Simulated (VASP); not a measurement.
# Mo (Fd-3m) in VASP: notebook, part 2 of 2

VASP 6.6.1. The steps go on from the part before.

## Step 4: Single point, PBE

This run uses another cell than the first one, of 23.01 Å³/atom, 1.053 times its volume.

Contents of INCAR:

```
PREC = Accurate
ENCUT = 520
EDIFF = 1E-7
ISMEAR = -1
SIGMA = 0.05
LREAL = F
LASPH = T
NELM = 60
ALGO = Normal
ISIF = 2
LWAVE = F
LCHARG = T
GGA = PE
LELF = T
LVHAR = T
NBANDS = 21
```

Contents of KPOINTS:

```
Automatic mesh
0
Gamma
  11 11 11
```

Contents of POSCAR:

```
Mo
1.0
    0.0000000000      2.8440873019      2.8440873019
    2.8440873019      0.0000000000      2.8440873019
    2.8440873019      2.8440873019      0.0000000000
Mo
2
Direct
    0.0000000000      0.0000000000      0.0000000000
    0.2500000000      0.2500000000      0.2500000000
```

Potentials or basis: VASP PAW PBE potentials, release 64 (Mo_sv).

Launch:

```console
$ cat potpaw_PBE.64/Mo_sv/POTCAR > POTCAR
$ mpirun -np 1 vasp_std > vasp.out
```

OUTCAR:

```text
PREC = Accurate
   ENCUT = 520
   EDIFF = 1E-7
   ISMEAR = -1
   LREAL = F
   LASPH = T
   NELM = 60
   ISIF = 2
   GGA = PE

 ion  position               nearest neighbor table
   1  0.000  0.000  0.000-   2 2.46   2 2.46   2 2.46   2 2.46
   2  0.250  0.250  0.250-   1 2.46   1 2.46   1 2.46   1 2.46

  LATTYP: Found a face centered cubic cell.
 ALAT       =     5.6881746038

  Lattice vectors:

 A1 = (   0.0000000000,   2.8440873019,   2.8440873019)
 A2 = (   2.8440873019,   0.0000000000,   2.8440873019)
 A3 = (   2.8440873019,   2.8440873019,   0.0000000000)

Analysis of symmetry for initial positions (statically):
=====================================================================
 Subroutine PRICEL returns:
 Original cell was already a primitive cell.

 Routine SETGRP: Setting up the symmetry group for a
 face centered cubic supercell.

 Subroutine GETGRP returns: Found 48 space group operations
 (whereof 24 operations were pure point group operations)
 out of a pool of 48 trial point group operations.

[... 151 lines left out ...]
 NGX is ok and might be reduce to    30
   NGX = 15   NGY = 15   NGZ = 15

 number of electron      27.9999993 magnetization

 Free energy of the ion-electron system (eV)
  ---------------------------------------------------
  ext. energy  EPLUGINS =         0.00000000
  ---------------------------------------------------
  free energy    TOTEN  =       -17.42613126 eV

  energy without entropy =      -17.40344436  energy(sigma->0) =      -17.41478781

 E-fermi :   6.8911     XC(G=0): -10.8502

 val. band max:        6.8806004781   @ k =   0.3636   0.1818   0.0000
 cond. band min:       6.8914758091   @ k =  -0.2727   0.2727   0.0000
 fundamental gap:      0.0108753309
 Fermi energy:         6.8911350268

 k-point     1 :       0.0000    0.0000    0.0000
  band No.  band energies     occupation
      1     -53.5656      2.00000
      2     -52.8862      2.00000
      3     -27.9645      2.00000
      4     -27.9645      2.00000
      5     -27.9645      2.00000
      6     -26.8604      2.00000
[... 565 lines left out ...]
     20      15.5312      0.00000
     21      15.7400      0.00000

 [... further k-points ...]
[... 5 lines left out ...]
  --------------------------------------------------------------------------------------
  -------------------------------------------------------------------------------------
  Total        0.1083959      0.1083959      0.1083959      0.0000000      0.0000000     -0.0000000
  in kB        3.7745467      3.7745467      3.7745467      0.0000000      0.0000000     -0.0000000
  external PRESSURE =       3.7745467 kB  Pullay stress =       0.0000000 kB

 VOLUME and BASIS-vectors are now :
 -----------------------------------------------------------------------------
  energy-cutoff  :      520.00
  volume of cell :       46.01
      direct lattice vectors                 reciprocal lattice vectors
     0.000000000  2.844087302  2.844087302    -0.175803324  0.175803324  0.175803324
     2.844087302  0.000000000  2.844087302     0.175803324 -0.175803324  0.175803324
     2.844087302  2.844087302  0.000000000     0.175803324  0.175803324 -0.175803324

 POSITION                                       TOTAL-FORCE (eV/Angst)
 -----------------------------------------------------------------------------------
      0.00000      0.00000      0.00000        -0.000000     -0.000000     -0.000000
      1.42204      1.42204      1.42204         0.000000      0.000000      0.000000
 -----------------------------------------------------------------------------------
    total drift:                                0.000000     -0.000000      0.000000

  FREE ENERGIE OF THE ION-ELECTRON SYSTEM (eV)
  ---------------------------------------------------
  free  energy   TOTEN  =       -17.4261312615 eV

  energy  without entropy=      -17.4034443607  energy(sigma->0) =      -17.41478781
```

OSZICAR:

```text
N       E                     dE             d eps       ncg     rms          rms(c)
DAV:   1     0.279441230867E+03    0.27944E+03   -0.16754E+04  2360   0.133E+03
DAV:   2    -0.113540783829E+02   -0.29080E+03   -0.28246E+03  2671   0.412E+02
DAV:   3    -0.176342721588E+02   -0.62802E+01   -0.60946E+01  2844   0.592E+01
DAV:   4    -0.176881816102E+02   -0.53909E-01   -0.53816E-01  2512   0.549E+00
DAV:   5    -0.176886348680E+02   -0.45326E-03   -0.45321E-03  2829   0.516E-01    0.126E+01
DAV:   6    -0.174607103150E+02    0.22792E+00   -0.57580E-01  2552   0.620E+00    0.515E+00
DAV:   7    -0.174295043119E+02    0.31206E-01   -0.76374E-02  2751   0.252E+00    0.124E+00
DAV:   8    -0.174260317320E+02    0.34726E-02   -0.10105E-02  2462   0.697E-01    0.129E-01
DAV:   9    -0.174261029412E+02   -0.71209E-04   -0.13458E-04  2721   0.946E-02    0.436E-02
DAV:  10    -0.174261317144E+02   -0.28773E-04   -0.19286E-05  2577   0.399E-02    0.956E-03
DAV:  11    -0.174261312820E+02    0.43237E-06   -0.69929E-07  2417   0.553E-03    0.435E-03
DAV:  12    -0.174261312615E+02    0.20566E-07   -0.13448E-07  1541   0.363E-03
   1 F= -.17426131E+02 E0= -.17414788E+02  d E =-.226869E-01
```

It took 43 s on 1 thread of Intel Xeon Platinum 8259CL at 2.50GHz (Skylake/Cascade Lake), shared host; peak memory 0.19 GiB.

What came out:

```yaml
Free_energy: -17.4261 eV
Pressure: 0.4 GPa
Band_gap_on_the_k_mesh: zero (band 14 reaches 7.12 eV, above the bottom of band 15 at 6.66 eV)
```

## Step 5: Single point, PBE (volume scaled by 1.025)

Contents of INCAR:

```
SYSTEM = Mo
PREC = Accurate
ENCUT = 520
EDIFF = 1E-6
ISMEAR = -1
SIGMA = 0.05
LREAL = .False.
LASPH = .True.
NELM = 60
ALGO = Normal
ISIF = 2
LWAVE = .False.
LCHARG = .False.
GGA = PE
NBANDS = 21
```

Contents of KPOINTS:

```
regular mesh
0
Gamma
  11 11 11
  0 0 0
```

Contents of POSCAR:

```
Mo
1.0
    0.0000000000      2.8675932216      2.8675932216
    2.8675932216      0.0000000000      2.8675932216
    2.8675932216      2.8675932216      0.0000000000
Mo
2
Direct
    0.0000000000      0.0000000000      0.0000000000
    0.2500000000      0.2500000000      0.2500000000
```

Potentials or basis: VASP PAW PBE potentials, release 64 (Mo_sv).

Launch:

```console
$ cat potpaw_PBE.64/Mo_sv/POTCAR > POTCAR
$ mpirun -np 1 vasp_std > vasp.out
```

OUTCAR:

```text
SYSTEM = Mo
   PREC = Accurate
   ENCUT = 520
   EDIFF = 1E-6
   ISMEAR = -1
   LREAL = .False.
   LASPH = .True.
   NELM = 60
   ISIF = 2
   GGA = PE

 ion  position               nearest neighbor table
   1  0.000  0.000  0.000-   2 2.48   2 2.48   2 2.48   2 2.48
   2  0.250  0.250  0.250-   1 2.48   1 2.48   1 2.48   1 2.48

  LATTYP: Found a face centered cubic cell.
 ALAT       =     5.7351864432

  Lattice vectors:

 A1 = (   0.0000000000,   2.8675932216,   2.8675932216)
 A2 = (   2.8675932216,   0.0000000000,   2.8675932216)
 A3 = (   2.8675932216,   2.8675932216,   0.0000000000)

Analysis of symmetry for initial positions (statically):
=====================================================================
 Subroutine PRICEL returns:
 Original cell was already a primitive cell.

 Routine SETGRP: Setting up the symmetry group for a
 face centered cubic supercell.

 Subroutine GETGRP returns: Found 48 space group operations
 (whereof 24 operations were pure point group operations)
 out of a pool of 48 trial point group operations.

[... 152 lines left out ...]
   NGX = 15   NGY = 15   NGZ = 15

 number of electron      27.9999995 magnetization

 Free energy of the ion-electron system (eV)
  ---------------------------------------------------
  ext. energy  EPLUGINS =         0.00000000
  ---------------------------------------------------
  free energy    TOTEN  =       -17.41984790 eV

  energy without entropy =      -17.39653875  energy(sigma->0) =      -17.40819333

 E-fermi :   6.6157     XC(G=0): -10.7290

 val. band max:        6.5999530484   @ k =   0.3636   0.1818   0.0000
 cond. band min:       6.6168845427   @ k =  -0.2727   0.2727   0.0000
 fundamental gap:      0.0169314944
 Fermi energy:         6.6156578560

 k-point     1 :       0.0000    0.0000    0.0000
  band No.  band energies     occupation
      1     -53.8228      2.00000
      2     -53.1991      2.00000
      3     -28.2045      2.00000
      4     -28.2045      2.00000
      5     -28.2045      2.00000
      6     -27.1678      2.00000
[... 565 lines left out ...]
     20      15.0454      0.00000
     21      15.2604      0.00000

 [... further k-points ...]
[... 5 lines left out ...]
  --------------------------------------------------------------------------------------
  -------------------------------------------------------------------------------------
  Total       -0.6446906     -0.6446906     -0.6446906      0.0000000     -0.0000000     -0.0000000
  in kB      -21.9017725    -21.9017725    -21.9017725      0.0000000     -0.0000000     -0.0000000
  external PRESSURE =     -21.9017725 kB  Pullay stress =       0.0000000 kB

 VOLUME and BASIS-vectors are now :
 -----------------------------------------------------------------------------
  energy-cutoff  :      520.00
  volume of cell :       47.16
      direct lattice vectors                 reciprocal lattice vectors
     0.000000000  2.867593222  2.867593222    -0.174362248  0.174362248  0.174362248
     2.867593222  0.000000000  2.867593222     0.174362248 -0.174362248  0.174362248
     2.867593222  2.867593222  0.000000000     0.174362248  0.174362248 -0.174362248

 POSITION                                       TOTAL-FORCE (eV/Angst)
 -----------------------------------------------------------------------------------
      0.00000      0.00000      0.00000        -0.000000     -0.000000     -0.000000
      1.43380      1.43380      1.43380         0.000000      0.000000      0.000000
 -----------------------------------------------------------------------------------
    total drift:                                0.000000     -0.000000      0.000000

  FREE ENERGIE OF THE ION-ELECTRON SYSTEM (eV)
  ---------------------------------------------------
  free  energy   TOTEN  =       -17.4198479025 eV

  energy  without entropy=      -17.3965387491  energy(sigma->0) =      -17.40819333
```

Wall time 39 s (1 thread of Intel Xeon Platinum 8259CL at 2.50GHz (Skylake/Cascade Lake), shared host); peak memory 0.19 GiB.

Results:

```yaml
Free_energy: -17.4198 eV
Pressure: -2.2 GPa
Band_gap_on_the_k_mesh: zero (band 14 reaches 6.85 eV, above the bottom of band 15 at 6.39 eV)
```

Caveat: the cell differs from its parent crystal (volume scaled by 1.025).

## Step 6: Overview

| cell | gap on the mesh (eV) | pressure (GPa) |
| --- | --- | --- |
| a = 3.954 Å, angles 60.0°, 2 atoms | none | 6.5 |
| a = 3.988 Å, angles 60.0°, 2 atoms | none | 3.2 |
| a = 4.022 Å, angles 60.0°, 2 atoms | none | 0.4 |
| a = 4.055 Å, angles 60.0°, 2 atoms | none | -2.2 |

Alike in all rows: task single point; level PBE; potentials or basis VASP PAW PBE potentials, release 64 (Mo_sv); no spin polarisation; k mesh 11 × 11 × 11; cutoff (eV) 520; smearing fermi-dirac 0.05 eV.

Absolute energies hang on the potentials; compare differences alone.
